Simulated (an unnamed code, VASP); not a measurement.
**ZrS2 in VASP and in the unnamed code**

File INCAR:

```
PREC = Accurate ; ENCUT = 500
EDIFF = 1E-6 ; ISMEAR = -1
SIGMA = 0.01 ; LREAL = False
LASPH = True ; NELM = 120
ALGO = Normal ; ISIF = 2
LWAVE = False ; LCHARG = True
GGA = PE ; LELF = True
LVHAR = True ; NBANDS = 19
GGA_COMPAT = False
```

Contents of KPOINTS:

```
regular mesh
0
Gamma
  10 10 5
```

Contents of POSCAR:

```
ZrS2
1.0
    3.6299990406      0.0181499952      0.0181499952
   -1.7992811634      3.1345963872      0.0066433593
    0.0292500000      0.0292500000      5.8500000000
Zr S
1 2
Direct
    0.0000000000      0.0000000000      0.0000000000
    0.3333333333      0.6666666667      0.2492000000
    0.6666666667      0.3333333333      0.7508000000
```

Input for the unnamed code:

```yaml
crystal:
  lattice:
    - [3.6299990406, 0.0181499952, 0.0181499952]
    - [-1.7992811634, 3.1345963872, 0.0066433593]
    - [0.02925, 0.02925, 5.85]
  atoms:
    - { symbol: Zr, position: [0.0, 0.0, 0.0] }
    - { symbol: S, position: [0.3333333333, 0.6666666667, 0.2492] }
    - { symbol: S, position: [0.6666666667, 0.3333333333, 0.7508] }
kpoints:
  mp_grid: { grid: [10, 10, 5] }
  band_path:
    path:
      - [0.0, 0.0, 0.0]
      - [0.0, -0.5, 0.0]
      - [0.0, 0.0, 0.5]
      - [0.0, 0.0, 0.0]
      - [-0.5, 0.0, 0.0]
      - [-0.5, 0.5, -0.5]
      - [0.0, 0.0, 0.0]
      - [-0.5, 0.0, -0.5]
      - [-0.5, 0.5, 0.0]
    npoints: 5
scf:
  occupations: { method: fermi_dirac, width: 0.01 }
hamiltonian:
  xc: pbe
  pseudopotentials: { kind: all_electron, lapw: { basis_error: 0.001 } }
output:
  forces: true
  stress: true
  eigenvalues: true
```

Change from the starting cell: equal xy, yz and zx shear strains of +1 %.

Alike in both runs: task single point; functional PBE; k mesh 10 × 10 × 5; occupations fermi-dirac, width 0.01 eV; no spin polarisation.

```csv
,VASP,unnamed code
version,VASP 6.6.1,unnamed code
potentials or method,"VASP PAW PBE potentials, release 64 (Zr_sv, S), cutoff 500 eV","all-electron LAPW, scalar-relativistic"
```

```csv
,VASP,unnamed code,unnamed code less VASP
gap on the k mesh at the Fermi level (eV),0.79,0.79,-0.003
pressure (GPa),3.0,3.0,+0.06
"traceless stress, the component that is largest in VASP (GPa)",-0.79,-0.78,+0.001
rms of the force components (eV/Å),0.076,0.075,-0.0016
```

Atom by atom the forces differ by 0.002 eV/Å (rms over components). The unnamed code ran all-electron here, and VASP with PAW potentials.

Run times:

- unnamed code: 104 s of wall time on 1 thread of an Arm Neoverse V1, started by `dft run input.yaml --threads 1 --pin off --max-ram 4096MiB --backend cpu --events-out ev --progress --plain --runs-dir out`.

Each time is that of a single run on a host shared with other jobs, which can slow it. A time includes anything else that the run computed. The unnamed code was a development build.
